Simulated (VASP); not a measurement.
Runs of VASP 6.6.1 on C. The structure is that of space group Im-3m (No. 229), or close to it. The cells are those of the table. 

| task | cell | cutoff (eV) | k mesh for the DOS | occupations for the DOS | gap on the mesh (eV) | pressure (GPa) |
| --- | --- | --- | --- | --- | --- | --- |
| single point | a = 2.030 Å, angles 109.5°, 1 atom | 520 | - | - | none | (a) |
| single point | a = 2.009 Å, angles 109.5°, 1 atom | 520 | - | - | none | 13.4 |
| single point | a = 2.071 Å, angles 109.5°, 1 atom | 520 | - | - | none | -5.0 |
| relaxation of cell and atoms | relaxed from a = 2.436 Å, angles 109.5°, 1 atom | 600 | - | - | none | 0.0 |

Alike in all rows: level PBE; potentials or basis VASP PAW PBE potentials, release 64 (C); no spin polarisation; k mesh 16 × 16 × 16; smearing fermi-dirac 0.03 eV.

Estimate the missing entries.

(a) 6.3.

A gap of «none» marks levels without a gap at the run's occupations.

Wall time of the runs: PBE single point (2 runs), 7.2 to 7.3 s each on one MPI rank of AMD EPYC 7R13; PBE cell relaxation, 27 s on one MPI rank of Intel Xeon Platinum 8488C (Sapphire Rapids). The times give a sense of scale, and aren't a controlled comparison. The hosts were shared with other jobs.
